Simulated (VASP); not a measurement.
# Si16HC16 (a cell with a defect) in VASP: single point with PBE

Aim: the single point of Si16HC16 (a cell with a defect) with PBE.

Everything below comes from runs of VASP 6.6.1. Logs are shortened: lines on timing, memory, paths and dates and some standing lists are left out, and cuts for length are marked.

## Step 1: The cell of the first run

The cell holds a defect, 33 atoms: a = 7.586 Å, b = 7.586 Å, c = 7.586 Å, α = 109.47°, β = 109.47°, γ = 109.47°.

## Step 2: Single point, PBE, collinear spin

The input, INCAR:

```
PREC     = Accurate       # precision mode
ENCUT    = 520            # plane-wave cutoff, eV
EDIFF    = 1E-6           # SCF threshold, eV
ISMEAR   = -1             # smearing method
SIGMA    = 0.01           # smearing width, eV
LREAL    = Auto         
LASPH    = T              # aspherical terms in the spheres
NELM     = 200            # most SCF steps
ALGO     = Normal         # electronic algorithm
ISIF     = 2              # what is computed and relaxed
LWAVE    = F              # write WAVECAR
LCHARG   = T              # write CHGCAR
ISPIN    = 2              # spin polarisation
MAGMOM   = 0 0 0 0 0 0 0.01 0 0 0 0 0.01 0 0 0 0 0.01 0.02 0.01 0.02 0.01 0.01 0.08 0.02 0.02 0.02 0.02 0.02 0 0.01 0.01 0.02 0.09 # initial moments
LORBIT   = 11             # projections on sites
NUPDOWN  = 1.0            # fixed moment
GGA      = PE             # functional
LELF     = T              # ELF
LVHAR    = T            
NBANDS   = 90             # bands
GGA_COMPAT= F
```

The input, KPOINTS:

```
regular mesh
0
Gamma
  1 1 1
```

The input, POSCAR:

```
Si16HC16
1.0
   -4.3797050000      4.3797050000     -4.3797050000
    4.3797050000      4.3797050000      4.3797050000
    4.3797050000     -4.3797050000     -4.3797050000
Si C H
16 16 1
Direct
   -0.0034567397     -0.0014177896      0.7451951673
   -0.0015267010      0.2515839537      0.4919150947
   -0.0106877061      0.5075440013      0.2474426931
   -0.0035073138      0.7496681854     -0.0061630863
    0.2500999497      0.0032746498      0.5010506415
    0.2544317483      0.2424223778      0.2474428072
    0.2453944957      0.4985046938     -0.0044242706
    0.2477194240      0.7519009842      0.7496912463
    0.4980201863     -0.0038027675      0.2474437205
    0.4965576449      0.2496031125     -0.0061632005
    0.4987911286      0.5008301929      0.7496917030
    0.4972619160      0.7503717716      0.4993118258
    0.7540020390      0.0071126937      0.0029723463
    0.7454720124      0.2496536867      0.7451958522
    0.7501642234      0.5032106044      0.5010506415
    0.7430863494      0.7511312977      0.2474437205
    0.0013554566      0.0003165738     -0.0046681226
   -0.0037834740      0.2493275232      0.7433561165
   -0.0006841785      0.5065772695      0.4995531663
   -0.0038041375      0.7562584695      0.2474429214
    0.2459812933     -0.0009075954      0.7474433780
    0.2534672997      0.2524270470      0.4995546504
    0.2427149774      0.4958280295      0.2474434922
    0.2471120772      0.7491110703     -0.0015570683
    0.4961132085     -0.0018893967      0.4964435961
    0.5031463306      0.2493075447      0.2474429214
    0.4959998447      0.5002225036     -0.0015580958
    0.5003040159      0.7534151273      0.7515314388
    0.7464273279     -0.0004611041      0.2474440630
    0.7472064899      0.2544669104     -0.0046667527
    0.7459808366      0.4990926330      0.7474431497
    0.7450004053      0.7492243199      0.4964445094
    0.0619986963      0.3151111776      0.2474582192
```

Potentials or basis: VASP PAW PBE potentials, release 64 (Si, C, H).

The run is started by

```console
$ cat potpaw_PBE.64/Si/POTCAR potpaw_PBE.64/C/POTCAR potpaw_PBE.64/H/POTCAR > POTCAR
$ mpirun -np 1 vasp_gam > vasp.out
```

OUTCAR:

```text
PREC = Accurate
   ENCUT = 520
   EDIFF = 1E-6
   ISMEAR = -1
   LREAL = Auto
   LASPH = T
   NELM = 200
   ISIF = 2
   ISPIN = 2
   LORBIT = 11
   NUPDOWN = 1.0
   GGA = PE

 ion  position               nearest neighbor table
   1  0.997  0.999  0.745-  17 1.88  21 1.89  32 1.90  18 1.91  15 3.07   4 3.08   5 3.08  16 3.08
                             8 3.08  12 3.09   7 3.10  10 3.10  13 3.10  14 3.11   6 3.11   2 3.14
   2  0.998  0.252  0.492-  29 1.89  19 1.91  22 1.91  18 1.92  13 3.03  15 3.10   5 3.10   8 3.10
                            11 3.10  16 3.10   9 3.10   6 3.10   3 3.10   7 3.12   1 3.14  14 3.14
   3  0.989  0.508  0.247-  33 1.72  20 1.87  30 1.89  19 1.89  23 1.95  16 3.03  10 3.05  15 3.05
                             4 3.07   5 3.07  13 3.10   2 3.10  14 3.11   8 3.11   7 3.15  12 3.15
   4  0.996  0.750  0.994-  17 1.89  31 1.89  24 1.89  20 1.91  15 3.05   6 3.05   8 3.07   3 3.07
                             1 3.08  11 3.08  14 3.10  13 3.10   7 3.10   9 3.11  16 3.14   5 3.14
   5  0.250  0.003  0.501-  22 1.89  21 1.89  25 1.89  20 1.91  10 3.05   6 3.05  14 3.07   3 3.07
                            11 3.08   1 3.08   8 3.10   2 3.10  12 3.10   9 3.11  16 3.14   4 3.14
   6  0.254  0.242  0.247-  33 1.72  26 1.87  17 1.89  22 1.89  23 1.95   9 3.03   4 3.05   5 3.05
                            10 3.07  15 3.07  13 3.10   2 3.10   1 3.11  11 3.11  12 3.15   7 3.15
   7  0.245  0.499  0.996-  27 1.89  24 1.89  18 1.90  23 1.92  16 3.08   9 3.08  11 3.09   8 3.09
                            14 3.10   1 3.10  10 3.10   4 3.10   2 3.12  12 3.12   3 3.15   6 3.15
   8  0.248  0.752  0.750-  19 1.88  21 1.89  24 1.90  28 1.91   4 3.07  15 3.08  10 3.08   9 3.08
                             1 3.08   7 3.09  12 3.10   5 3.10   2 3.10  11 3.11   3 3.11  13 3.14
   9  0.498  0.996  0.247-  29 1.88  25 1.89  24 1.89  26 1.91   6 3.03  16 3.04   7 3.08  12 3.08
[... 16 lines left out ...]
  18  0.996  0.249  0.743-   7 1.90  14 1.91   1 1.91   2 1.92
  19  0.999  0.507  0.500-   8 1.88  15 1.89   3 1.89   2 1.91
  20  0.996  0.756  0.247-   3 1.87  16 1.91   4 1.91   5 1.91
  21  0.246  0.999  0.747-   1 1.89   8 1.89   5 1.89  10 1.89
  22  0.253  0.252  0.500-  11 1.88   5 1.89   6 1.89   2 1.91
[... 8 lines left out ...]
  31  0.746  0.499  0.747-  11 1.89  14 1.89  15 1.89   4 1.89
  32  0.745  0.749  0.496-  16 1.89  12 1.89  15 1.89   1 1.90
  33  0.062  0.315  0.247-   3 1.72   6 1.72

  LATTYP: Found a body centered cubic cell.
 ALAT       =     8.7594100000

  Lattice vectors:

 A1 = (  -4.3797050000,   4.3797050000,  -4.3797050000)
 A2 = (   4.3797050000,   4.3797050000,   4.3797050000)
 A3 = (   4.3797050000,  -4.3797050000,  -4.3797050000)

Analysis of symmetry for initial positions (statically):
=====================================================================
 Subroutine PRICEL returns:
 Original cell was already a primitive cell.

 Routine SETGRP: Setting up the symmetry group for a
 body centered cubic supercell.

 Subroutine GETGRP returns: Found  2 space group operations
 (whereof  1 operations were pure point group operations)
 out of a pool of 48 trial point group operations.

The static configuration has the point symmetry C_1 .
 The point group associated with its full space group is C_1h.

Analysis of symmetry for dynamics (positions and initial velocities):
=====================================================================
 Subroutine PRICEL returns:
 Original cell was already a primitive cell.

 Routine SETGRP: Setting up the symmetry group for a
 body centered cubic supercell.

 Subroutine GETGRP returns: Found  2 space group operations
 (whereof  1 operations were pure point group operations)
 out of a pool of 48 trial point group operations.

The dynamic configuration has the point symmetry C_1 .
 The point group associated with its full space group is C_1h.

Analysis of structural, dynamic, and magnetic symmetry:
=====================================================================
 Subroutine PRICEL returns:
 Original cell was already a primitive cell.

 Routine SETGRP: Setting up the symmetry group for a
 body centered cubic supercell.

 Subroutine GETGRP returns: Found  2 space group operations
 (whereof  1 operations were pure point group operations)
 out of a pool of 48 trial point group operations.

The overall configuration has the point symmetry C_1 .
[... 122 lines left out ...]
   total plane-waves  NPLWV = 175616
   dimension x,y,z NGX =    56 NGY =   56 NGZ =   56
   dimension x,y,z NGXF=   112 NGYF=  112 NGZF=  112
   ions per type =              16  16   1
   NGX,Y,Z   is equivalent  to a cutoff of  12.27, 12.27, 12.27 a.u.
   NGXF,Y,Z  is equivalent  to a cutoff of  24.55, 24.55, 24.55 a.u.
 SYSTEM =  unknown system
   PREC   = accura    normal or accurate (medium, high low for compatibility)
   ISTART =      0    job   : 0-new  1-cont  2-samecut
   ICHARG =      2    charge: 1-file 2-atom 10-const
   ISPIN  =      2    spin polarized calculation?
   LNONCOLLINEAR =      F non collinear calculations
   LSORBIT =      F    spin-orbit coupling
   LASPH  =      T    aspherical Exc in radial PAW
   ENCUT  =  520.0 eV  38.22 Ry    6.18 a.u.  14.10 14.10 14.10*2*pi/ulx,y,z
   NELM   =    200;   NELMIN=  2; NELMDL= -5     # of ELM steps
   EDIFF  = 0.1E-05   stopping-criterion for ELM
   LREAL  =      T    real-space projection
   EDIFFG = 0.1E-04   stopping-criterion for IOM
   NSW    =      0    number of steps for IOM
   IBRION =     -1    ionic relax: 0-MD 1-quasi-New 2-CG
   NFREE  =      0    steps in history (QN), initial steepest desc. (CG)
   ISIF   =      2    stress and relaxation
   ISYM   =      2    0-nonsym 1-usesym 2-fastsym
   POTIM  = 0.5000    time-step for ionic-motion
   TEBEG  =    0.0;   TEEND  =   0.0 temperature during run
   PSTRESS=    0.0 pullay stress
   NELECT =     129.0000    total number of electrons
   NUPDOWN=       1.0000    fix difference up-down
   EMIN   =  10.00;   EMAX   =-10.00  energy-range for DOS
   EFERMI =   0.00;   METHOD = LEGACY
   ISMEAR =    -1;   SIGMA  =   0.01  broadening in eV -4-tet -1-fermi 0-gaus
   EFERMI_NEDOS =   21; number of points for ismear=-14 and -15
   IALGO  =     38    algorithm
   IMIX   =      4    mixing-type and parameters
     AMIX     =   0.40;   BMIX     =  1.00
     AMIX_MAG =   1.60;   BMIX_MAG =  1.00
  volume/ion in A,a.u.               =      10.18        68.72
  Fermi-wavevector in a.u.,A,eV,Ry     =   1.189798  2.248392 19.260668  1.415619
  Thomas-Fermi vector in A             =   2.325897
   LORBIT       =     11    0 simple, 1 ext, 2 COOP (PROOUT), +10 PAW based schemes
   GGA     = PE    functional components
   LHFCALC =     F    Hartree Fock is set to
   AEXX    =    0.0000 exact exchange contribution
   IVDW    =     0    specifies the selected vdW correction
   LEPSILON=     F    determine dielectric tensor
   LRPA    =     F    only Hartree local field effects (RPA)
 spin polarized calculation
  energy-cutoff  :      520.00
  volume of cell :      336.04
 maximum number of plane-waves:      4475
   NGX = 29   NGY = 29   NGZ = 29

 number of electron     129.0000000 magnetization       1.0000131

 Free energy of the ion-electron system (eV)
  ---------------------------------------------------
  ext. energy  EPLUGINS =         0.00000000
  ---------------------------------------------------
  free energy    TOTEN  =      -238.20827920 eV

  energy without entropy =     -238.20827920  energy(sigma->0) =     -238.20827920

 E-fermi :   8.2499     XC(G=0): -11.3133

 val. band max:        8.1266582829   @ k =   0.0000   0.0000   0.0000
 cond. band min:       8.4440618216   @ k =   0.0000   0.0000   0.0000
 fundamental gap:      0.3174035387
 Fermi energy:         8.3690835564

 spin component 1

 k-point     1 :       0.0000    0.0000    0.0000
  band No.  band energies     occupation
      1      -7.4180      1.00000
      2      -5.0946      1.00000
      3      -4.4125      1.00000
      4      -4.3910      1.00000
      5      -4.3620      1.00000
      6      -4.3365      1.00000
[... 68 lines left out ...]
     75      13.3418      0.00000
     76      13.3572      0.00000
 Fermi energy:         8.2499063089

 spin component 2

 k-point     1 :       0.0000    0.0000    0.0000
  band No.  band energies     occupation
      1      -7.3613      1.00000
      2      -4.9485      1.00000
      3      -4.3889      1.00000
      4      -4.3206      1.00000
      5      -4.3200      1.00000
      6      -4.3002      1.00000
[... 68 lines left out ...]
     75      13.4015      0.00000
     76      13.4494      0.00000
 [bands above 76 left out]

------------------------ aborting loop because EDIFF is reached ----------------------------------------

  FORCE on cell =-STRESS in cart. coord.  units (eV):
  Direction    XX          YY          ZZ          XY          YZ          ZX
  --------------------------------------------------------------------------------------
  -------------------------------------------------------------------------------------
  Total        6.7261505     -0.2387535      6.7261505     -0.0011865      0.0011865      2.6761307
  in kB       32.0687915     -1.1383235     32.0687915     -0.0056569      0.0056569     12.7591969
  external PRESSURE =      20.9997532 kB  Pullay stress =       0.0000000 kB

 VOLUME and BASIS-vectors are now :
 -----------------------------------------------------------------------------
  energy-cutoff  :      520.00
  volume of cell :      336.04
      direct lattice vectors                 reciprocal lattice vectors
    -4.379705000  4.379705000 -4.379705000     0.000000000  0.114162940 -0.114162940
     4.379705000  4.379705000  4.379705000     0.114162940  0.114162940  0.000000000
     4.379705000 -4.379705000 -4.379705000     0.114162940  0.000000000 -0.114162940

 POSITION                                       TOTAL-FORCE (eV/Angst)
 -----------------------------------------------------------------------------------
      3.27267      5.47433     -3.25481        -0.001309     -0.001423     -0.002577
     -1.11671      3.32044     -5.42560        -0.002367     -0.000962      0.002367
     -1.02628      5.47206     -3.19373        -0.003931     -0.000247     -0.000015
      3.27169      3.29496     -5.43373        -0.002030      0.003125      0.002776
      1.11343     -1.08475     -3.27548        -0.002049      0.000028      0.002555
      1.03113      1.09235     -1.13632         0.000015     -0.000247      0.003931
[... 25 lines left out ...]
      2.19278      4.36998     -2.15578         0.001927      0.005275     -0.005203
      2.19235      0.56784      0.02476        -0.001820     -0.002364      0.001820
 -----------------------------------------------------------------------------------
    total drift:                                0.084277     -0.000284     -0.027907

  FREE ENERGIE OF THE ION-ELECTRON SYSTEM (eV)
  ---------------------------------------------------
  free  energy   TOTEN  =      -238.2082791992 eV

  energy  without entropy=     -238.2082791976  energy(sigma->0) =     -238.20827920

 total charge

# of ion       s       p       d       tot
------------------------------------------
    1        0.701   0.967   0.000   1.668
    2        0.699   0.953   0.000   1.652
    3        0.702   0.964   0.000   1.665
    4        0.702   0.970   0.000   1.672
    5        0.701   0.970   0.000   1.672
    6        0.702   0.964   0.000   1.665
[... 25 lines left out ...]
   32        0.823   1.721   0.000   2.544
   33        0.518   0.034   0.000   0.552
--------------------------------------------------
tot         24.937  42.880   0.000  67.817

 magnetization (x)

# of ion       s       p       d       tot
------------------------------------------
    1        0.000   0.006   0.000   0.006
    2       -0.000   0.001   0.000   0.001
    3        0.002   0.005   0.000   0.006
    4       -0.000   0.001   0.000   0.001
    5       -0.000   0.001   0.000   0.001
    6        0.002   0.005   0.000   0.006
[... 25 lines left out ...]
   32        0.003   0.010   0.000   0.012
   33        0.059   0.004   0.000   0.063
--------------------------------------------------
tot          0.124   0.254   0.000   0.378
```

Wall time 3.1 min (1 thread of Intel Xeon 8481C, shared host); peak memory 0.54 GiB.

What came out:

| Item | Value |
| --- | --- |
| Free energy | -238.2083 eV |
| Pressure | 2.1 GPa |
| Largest force | 0.013 eV/Å |
| Net moment | 1.00 μB per cell |
| Site moments | Si +0.01, +0.00 (each value once); C +0.01, +0.02, +0.09, -0.00 (each value once); H +0.06 μB |
| Valence electrons inside the program's atomic spheres | Si 1.67, 1.65, 1.66 (each value once); C 2.54, 2.53, 2.55, 2.47 (each value once); H 0.55 |

Forces on the atoms (eV/Å):
```
Si  -0.001 -0.001 -0.003
Si  -0.002 -0.001  0.002
Si  -0.004  0.000  0.000
Si  -0.002  0.003  0.003
Si  -0.002  0.000  0.003
Si   0.000  0.000  0.004
Si   0.002 -0.001 -0.002
Si  -0.001 -0.002  0.003
Si  -0.001 -0.001 -0.001
Si  -0.003  0.003  0.002
Si  -0.003 -0.002  0.001
Si  -0.003  0.001  0.003
Si  -0.001 -0.003  0.001
Si   0.003 -0.001  0.001
Si  -0.003  0.000  0.002
Si   0.001 -0.001  0.001
C    0.003 -0.003 -0.003
C    0.007 -0.005 -0.007
C   -0.003 -0.006 -0.002
C   -0.003 -0.004 -0.002
C    0.002  0.006 -0.002
C    0.002 -0.006  0.003
C    0.001  0.012 -0.001
C    0.005  0.005  0.001
C    0.005  0.005 -0.002
C    0.002 -0.004  0.003
C   -0.001  0.005 -0.005
C   -0.006 -0.009  0.006
C    0.000  0.002  0.000
C    0.003 -0.003 -0.003
C    0.002  0.006 -0.002
C    0.002  0.005 -0.005
H   -0.002 -0.002  0.002
```

Caveat: the k points lie up to 1.01 Å⁻¹ apart, too coarse for converged energies, forces and pressures; the total moment is fixed, so each spin has its own Fermi level and the state may be an excited one.
